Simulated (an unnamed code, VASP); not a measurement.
**SiO2: VASP beside the unnamed code**

```xyz
9
Lattice="4.7942 0.0000 0.0000 -2.3971 4.1519 0.0000 0.0000 0.0000 5.3285" Properties=species:S:1:pos:R:3 pbc="T T T"
O     1.2537    1.2248    4.0869
O     3.1067    0.4733    2.3108
O     2.8310    2.4538    0.5346
O     0.4339    1.6981    1.2415
O    -1.1434    2.9271    3.0177
O     0.7095    3.6786    4.7939
Si    2.1862    0.0000    3.5525
Si   -1.0931    1.8933    1.7764
Si    1.3040    2.2586    0.0002
```

Alike in both runs: task single point; functional r2SCAN; k mesh 4 × 4 × 4; no spin polarisation.

```csv
,VASP,unnamed code
version,VASP 6.6.1,unnamed code
potentials or method,"VASP PAW PBE potentials, release 64 (O, Si)",PAW plane waves
plane-wave cutoff (eV),660,500
occupations,"fermi-dirac, width 0.1 eV",fermi-dirac
valence electrons in the cell,48,48
```

VASP gave:

* gap on the k mesh at the Fermi level (eV): 6.77
* pressure (GPa): -0.7
* traceless stress, the component that is largest in VASP (GPa): 1.67
* rms of the force components (eV/Å): 0.327

Question: What did the unnamed code give for the same quantities?

Answer: gap on the k mesh at the Fermi level (eV): 6.76; pressure (GPa): -0.6; traceless stress, the component that is largest in VASP (GPa): 1.61; rms of the force components (eV/Å): 0.320.

VASP's potentials were made for PBE, not for r2SCAN. Atom by atom the forces differ by 0.011 eV/Å (rms over components). The unnamed code's warnings: structure snapped to symmetry.

Cost of the runs:

- unnamed code: 5.5 s of wall time on 1 thread of an Intel Xeon 6975P-C (Granite Rapids), started by `dft run input.yaml --threads 1 --pin off --max-ram 2560MiB --backend cpu --events-out ev --progress --plain --runs-dir out`.

Each time is that of a single run on a shared host, so it is rough. A run may also have computed things that aren't shown. The unnamed code was a development build.
